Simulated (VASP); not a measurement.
# La6N (P-3m1) in VASP: a series of runs

The runs below take La6N through relaxation of cell and atoms, with PBE.

Program: VASP 6.6.1. These are calculated values, not measurements. Logs are shortened: lines on timing, memory, paths and dates and some standing lists are left out, and cuts for length are marked.

**1. The cell of the first run**

It takes space group P-3m1 (No. 164, trigonal). Conventional cell: a = 3.743 Å, b = 3.743 Å, c = 18.493 Å, α = 90.00°, β = 90.00°, γ = 120.00°. La (site symmetry 3m) has 12 La at 3.60 to 3.74 Å within 4.7 Å. Within 3.8 Å of La (site symmetry 3m) lie 3 N at 2.57 Å and 9 La at 3.52 to 3.74 Å. La (site symmetry 3m) has 12 La at 3.60 to 4.08 Å and 1 N at 4.85 Å within 4.9 Å. N (site symmetry -3m) has 6 La at 2.57 Å within 3.4 Å.

**2. Relaxation of cell and atoms, PBE**

Input file INCAR:

```
SYSTEM = La6N
PREC = Accurate
ENCUT = 600
EDIFF = 1E-6
ISMEAR = 0
SIGMA = 0.1
LREAL = .False.
LASPH = .True.
NELM = 60
ALGO = Normal
ISIF = 3
LWAVE = .False.
LCHARG = .False.
GGA = PE
IBRION = 2
NSW = 100
EDIFFG = -0.01
```

Input file KPOINTS:

```
Automatic mesh
0
Gamma
  12 12 2
  0 0 0
```

Input file POSCAR:

```
La6N
1.0
    3.7427904021      0.0000000000      0.0000000000
   -1.8713952011      3.2413515693      0.0000000000
    0.0000000000      0.0000000000     18.4929676165
La N
6 1
Direct
    0.3333333333      0.6666666667      0.4179907252
    0.6666666667      0.3333333333      0.5820092748
    0.3333333333      0.6666666667      0.0752124841
    0.6666666667      0.3333333333      0.9247875159
    0.0000000000      0.0000000000      0.7377969068
    0.0000000000      0.0000000000      0.2622030932
    0.0000000000      0.0000000000      0.0000000000
```

Potentials or basis: VASP PAW PBE potentials, release 64 (La, N).

Command:

```
cat potpaw_PBE.64/La/POTCAR potpaw_PBE.64/N/POTCAR > POTCAR
mpirun -np 1 vasp_std > vasp.out
```

OUTCAR:

```text
SYSTEM = La6N
   PREC = Accurate
   ENCUT = 600
   EDIFF = 1E-6
   ISMEAR = 0
   LREAL = .False.
   LASPH = .True.
   NELM = 60
   ISIF = 3
   GGA = PE
   IBRION = 2
   NSW = 100
   EDIFFG = -0.01

 ion  position               nearest neighbor table
   1  0.333  0.667  0.418-   6 3.60   6 3.60   6 3.60
   2  0.667  0.333  0.582-   5 3.60   5 3.60   5 3.60
   3  0.333  0.667  0.075-   7 2.57   7 2.57   7 2.57   4 3.52   4 3.52   4 3.52
   4  0.667  0.333  0.925-   7 2.57   7 2.57   7 2.57   3 3.52   3 3.52   3 3.52
   5  0.000  0.000  0.738-   2 3.60   2 3.60   2 3.60
   6  0.000  0.000  0.262-   1 3.60   1 3.60   1 3.60
   7  0.000  0.000  0.000-   3 2.57   4 2.57   4 2.57   3 2.57   4 2.57   3 2.57

  LATTYP: Found a hexagonal cell.
 ALAT       =     3.7427904021
 C/A-ratio  =     4.9409573152

  Lattice vectors:

 A1 = (   3.7427904021,   0.0000000000,   0.0000000000)
 A2 = (  -1.8713952011,   3.2413515693,   0.0000000000)
 A3 = (   0.0000000000,   0.0000000000,  18.4929676165)

Analysis of symmetry for initial positions (statically):
=====================================================================
 Subroutine PRICEL returns:
 Original cell was already a primitive cell.

 Routine SETGRP: Setting up the symmetry group for a
 hexagonal supercell.

 Subroutine GETGRP returns: Found 12 space group operations
 (whereof 12 operations were pure point group operations)
 out of a pool of 24 trial point group operations.

The static configuration has the point symmetry D_3d.

Analysis of symmetry for dynamics (positions and initial velocities):
=====================================================================
 Subroutine PRICEL returns:
 Original cell was already a primitive cell.

 Routine SETGRP: Setting up the symmetry group for a
 hexagonal supercell.

 Subroutine GETGRP returns: Found 12 space group operations
 (whereof 12 operations were pure point group operations)
 out of a pool of 24 trial point group operations.

The dynamic configuration has the point symmetry D_3d.

 Subroutine INISYM returns: Found 12 space group operations
 (whereof 12 operations are pure point group operations),
 and found     1 'primitive' translations
[... 101 lines left out ...]
   LSORBIT =      F    spin-orbit coupling
   LASPH  =      T    aspherical Exc in radial PAW
   ENCUT  =  600.0 eV  44.10 Ry    6.64 a.u.   7.48  7.48 36.94*2*pi/ulx,y,z
   NELM   =     60;   NELMIN=  2; NELMDL= -5     # of ELM steps
   EDIFF  = 0.1E-05   stopping-criterion for ELM
   LREAL  =      F    real-space projection
   EDIFFG = -.1E-01   stopping-criterion for IOM
   NSW    =    100    number of steps for IOM
   IBRION =      2    ionic relax: 0-MD 1-quasi-New 2-CG
   NFREE  =      1    steps in history (QN), initial steepest desc. (CG)
   ISIF   =      3    stress and relaxation
   ISYM   =      2    0-nonsym 1-usesym 2-fastsym
   POTIM  = 0.5000    time-step for ionic-motion
   TEBEG  =    0.0;   TEEND  =   0.0 temperature during run
   PSTRESS=    0.0 pullay stress
   NELECT =      71.0000    total number of electrons
   NUPDOWN=      -1.0000    fix difference up-down
   EMIN   =  10.00;   EMAX   =-10.00  energy-range for DOS
   EFERMI =   0.00;   METHOD = LEGACY
   ISMEAR =     0;   SIGMA  =   0.10  broadening in eV -4-tet -1-fermi 0-gaus
   EFERMI_NEDOS =   21; number of points for ismear=-14 and -15
   IALGO  =     38    algorithm
   IMIX   =      4    mixing-type and parameters
     AMIX     =   0.40;   BMIX     =  1.00
     AMIX_MAG =   1.60;   BMIX_MAG =  1.00
  volume/ion in A,a.u.               =      32.05       216.29
  Fermi-wavevector in a.u.,A,eV,Ry     =   1.115625  2.108225 16.934068  1.244619
  Thomas-Fermi vector in A             =   2.252231
   LORBIT       =      0    0 simple, 1 ext, 2 COOP (PROOUT), +10 PAW based schemes
   GGA     = PE    functional components
   LHFCALC =     F    Hartree Fock is set to
   AEXX    =    0.0000 exact exchange contribution
   IVDW    =     0    specifies the selected vdW correction
   LEPSILON=     F    determine dielectric tensor
   LRPA    =     F    only Hartree local field effects (RPA)
 conjugate gradient relaxation of ions
 non-spin polarized calculation
 Gauss-broadening in eV      SIGMA  =   0.10
  energy-cutoff  :      600.00
  volume of cell :      224.35
 maximum number of plane-waves:      7538
 NGX is ok and might be reduce to    30

--------------------------------------- Ionic step        1  -------------------------------------------

 number of electron      70.9999996 magnetization

 Free energy of the ion-electron system (eV)
  ---------------------------------------------------
  ext. energy  EPLUGINS =         0.00000000
  ---------------------------------------------------
  free energy    TOTEN  =       -40.31386837 eV

  energy without entropy =      -40.27547310  energy(sigma->0) =      -40.29467074

------------------------ aborting loop because EDIFF is reached ----------------------------------------

  FORCE on cell =-STRESS in cart. coord.  units (eV):
  Direction    XX          YY          ZZ          XY          YZ          ZX
  --------------------------------------------------------------------------------------
  -------------------------------------------------------------------------------------
  Total       -0.5190184     -0.5190184      1.9055697      0.0000000      0.0000000      0.0000000
  in kB       -3.7065093     -3.7065093     13.6084033      0.0000000      0.0000000      0.0000000
  external PRESSURE =       2.0651283 kB  Pullay stress =       0.0000000 kB
[... 233 lines left out ...]
--------------------------------------- Ionic step        7  -------------------------------------------

 number of electron      71.0000004 magnetization

 Free energy of the ion-electron system (eV)
  ---------------------------------------------------
  ext. energy  EPLUGINS =         0.00000000
  ---------------------------------------------------
  free energy    TOTEN  =       -40.33946567 eV

  energy without entropy =      -40.30198541  energy(sigma->0) =      -40.32072554

 E-fermi :   7.9398     XC(G=0):  -9.6570

 val. band max:        7.9378676265   @ k =   0.2500   0.0833   0.5000
 cond. band min:       7.9459382872   @ k =   0.3333   0.2500   0.5000
 fundamental gap:      0.0080706608
 Fermi energy:         7.9398306210

 k-point     1 :       0.0000    0.0000    0.0000
  band No.  band energies     occupation
      1     -24.9134      2.00000
      2     -24.8988      2.00000
      3     -24.7706      2.00000
      4     -24.7555      2.00000
      5     -24.6876      2.00000
      6     -24.5593      2.00000
[... 1069 lines left out ...]
     41       9.0390      0.00000
     42       9.2586      0.00000

 [... further k-points ...]
[... 5 lines left out ...]
  --------------------------------------------------------------------------------------
  -------------------------------------------------------------------------------------
  Total        0.0074222      0.0074222     -0.0113656     -0.0000000     -0.0000000      0.0000000
  in kB        0.0525823      0.0525823     -0.0805196     -0.0000000     -0.0000000      0.0000000
  external PRESSURE =       0.0082150 kB  Pullay stress =       0.0000000 kB
[... 22 lines left out ...]
  FREE ENERGIE OF THE ION-ELECTRON SYSTEM (eV)
  ---------------------------------------------------
  free  energy   TOTEN  =       -40.3394656719 eV

  energy  without entropy=      -40.3019854078  energy(sigma->0) =      -40.32072554

 reached required accuracy - stopping structural energy minimisation
```

Run time: 29 min. Hardware: 1 thread of Intel Xeon 6975P-C (Granite Rapids), shared host; peak memory 0.65 GiB.

What came out:

```
Free energy                           : -40.3395 eV
Relaxed volume                        : 32.31 Å³/atom
Relaxed cell                          : a = 3.714 Å, b = 3.714 Å, c = 18.929 Å, α = 90.00°, β = 90.00°, γ = 120.00°
Space group after relaxing (to 0.1 Å) : P-3m1 (No. 164)
Energy gained by relaxing             : 3.7 meV/atom
Ionic steps                           : 7
Pressure after relaxing               : 0.0 GPa
Largest force after relaxing          : 0.008 eV/Å
Band gap on the k mesh                : zero (an odd number of electrons rules out a gap without spin polarisation)
```

Forces on the atoms (eV/Å):
```
La   0.000  0.000 -0.002
La   0.000  0.000  0.002
La   0.000  0.000  0.000
La   0.000  0.000  0.000
La   0.000  0.000  0.008
La   0.000  0.000 -0.008
N    0.000  0.000  0.000
```

The path:
```csv
step,energy change (eV),largest force (eV/Å),pressure (GPa),volume (Å³)
1,0.0000,0.1099,0.21,224.35
2,-0.0198,0.0734,-0.08,225.67
3,-0.0220,0.1545,-0.20,226.25
4,-0.0246,0.0616,0.08,225.04
5,-0.0246,0.0549,0.11,224.95
6,-0.0253,0.0296,0.06,225.50
7,-0.0256,0.0084,0.00,226.15
```

Final structure:
```yaml
crystal:
  lattice:
    - [3.71426, 0.00000, 0.00000]
    - [-1.85713, 3.21665, 0.00000]
    - [0.00000, 0.00000, 18.92893]
  atoms:
    - { symbol: La, position: [0.33333, 0.66667, 0.41811] }
    - { symbol: La, position: [0.66667, 0.33333, 0.58189] }
    - { symbol: La, position: [0.33333, 0.66667, 0.07470] }
    - { symbol: La, position: [0.66667, 0.33333, 0.92530] }
    - { symbol: La, position: [0.00000, 0.00000, 0.73826] }
    - { symbol: La, position: [0.00000, 0.00000, 0.26174] }
    - { symbol: N, position: [0.00000, 0.00000, 0.00000] }
```

Caveat: spin-orbit coupling is left out, which moves the levels of the heavy elements.

(Part 1 of 2 ends here.)
